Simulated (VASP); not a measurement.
## CdTe: single point with LDA

Crystal: CdTe.

```
Cd Te
1.0
     0.00000    3.18283    3.18283
     3.18283    0.00000    3.18283
     3.18283    3.18283    0.00000
Cd Te
1 1
Direct
  0.00000 0.00000 0.00000
  0.75000 0.75000 0.75000
```

| Property | Result |
| --- | --- |
| Program | VASP 6.6.1 |
| Task | single point |
| Functional | LDA |
| Potentials or basis | VASP PAW LDA potentials, release 64 (Cd, Te) |
| Cutoff | 500 eV |
| k mesh | 8 × 8 × 8 |
| Occupations | gaussian, width 0.01 eV |
| Spin | no spin polarisation |

```
Pressure               : 1.3 GPa
Band gap on the k mesh : 0.72 eV
```

Levels at points of the mesh, in eV from the valence-band top:
| k point | band 5 | band 6 | band 7 | band 8 | band 9 | band 10 | band 11 | band 12 | band 13 | band 14 |
| --- | --- | --- | --- | --- | --- | --- | --- | --- | --- | --- |
| (0.00, 0.00, 0.00) | -8.19 | -8.19 | 0.00 | 0.00 | 0.00 | 0.72 | 4.46 | 4.46 | 4.46 | 7.29 |
| (0.50, 0.00, 0.00) | -8.18 | -7.80 | -4.82 | -0.87 | -0.87 | 1.71 | 5.07 | 5.07 | 6.89 | 8.66 |
| (0.50, 0.50, 0.00) | -8.15 | -7.64 | -4.65 | -2.08 | -2.08 | 2.32 | 2.53 | 8.94 | 9.26 | 9.26 |

Wall time 22 s on 1 thread of Intel(R) Xeon(R) Processor (Emerald Rapids), with other jobs on the host, peak memory 0.18 GiB.

Caveat: semilocal functionals underestimate gaps, and a narrow one can read as zero; spin-orbit coupling is left out, which moves the levels of the heavy elements.
